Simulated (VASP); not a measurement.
Ti6Ge:

```
Ti Ge
1.0
    -2.88770    2.88770    3.32316
     2.88770   -2.88770    3.32316
     2.88770    2.88770   -3.32316
Ti Ge
6 1
Direct
  0.50000 0.50000 0.50000
  0.00000 0.00000 0.50000
  0.50000 0.00000 0.00000
  0.00000 0.50000 0.00000
  0.75000 0.25000 0.50000
  0.25000 0.75000 0.50000
  0.50000 0.50000 0.00000
```

The cell was generated, and may not be a known phase.

| Quantity | Value |
| --- | --- |
| Program | VASP 6.6.1 |
| Task | relaxation of cell and atoms |
| Functional | PBE |
| Potentials or basis | VASP PAW PBE potentials, release 64 (Ti_sv, Ge_d) |
| Cutoff | 620 eV |
| k mesh | 4 × 4 × 4 |
| Occupations | gaussian, width 0.2 eV |
| Spin | no spin polarisation |

At the start: pressure 31.1 GPa; volume 15.83 Å³/atom.

Question: Where does the relaxation end?

Answer: Over 9 steps the energy falls by 876.0 meV/atom and the volume is 18.70 Å³/atom (+18.1 %); space group I4/mmm (No. 139, to 0.1 Å) before and after.

The path:
```
step  energy change (eV)  largest force (eV/Å)  pressure (GPa)  volume (Å³)
   1              0.0000                0.0000           31.08       110.84
   2             -4.2907                0.0000          -11.05       164.65
   3             -4.6406                0.0000           -4.85       146.72
   4             -4.6603                0.0000           -6.14       149.69
   5             -5.9234                0.0000           -3.76       138.76
   6             -6.1104                0.0000           -1.91       134.65
   7             -6.1246                0.0000           -1.04       133.10
   8             -6.1243                0.0000           -1.25       133.46
   9             -6.1317                0.0000            0.36       130.89
```

Final structure:
```cif
data_structure
_symmetry_space_group_name_H-M 'P 1'
_symmetry_Int_Tables_number 1
_cell_length_a 5.5952
_cell_length_b 5.5952
_cell_length_c 5.5952
_cell_angle_alpha 104.162
_cell_angle_beta 104.162
_cell_angle_gamma 120.709
_cell_volume 130.89
loop_
_atom_site_label
_atom_site_type_symbol
_atom_site_fract_x
_atom_site_fract_y
_atom_site_fract_z
_atom_site_occupancy
Ti1 Ti 0.50000 0.50000 0.50000 1
Ti2 Ti 0.00000 0.00000 0.50000 1
Ti3 Ti 0.50000 0.00000 0.00000 1
Ti4 Ti 0.00000 0.50000 0.00000 1
Ti5 Ti 0.75000 0.25000 0.50000 1
Ti6 Ti 0.25000 0.75000 0.50000 1
Ge1 Ge 0.50000 0.50000 0.00000 1
```

Caveat: the k points lie up to 0.36 Å⁻¹ apart in the final cell, too coarse for converged energies and pressures of a metal; the volume moved by over 15 % at a fixed basis, so the end points are rough.

Cost: the PBE cell relaxation behind this (7 atoms in its input) needed 15 min of wall time on 4 MPI ranks of Intel Xeon 6975P-C (Granite Rapids). Launch command: `mpirun -np 4 vasp_std > vasp.out`. The host was shared with other jobs.
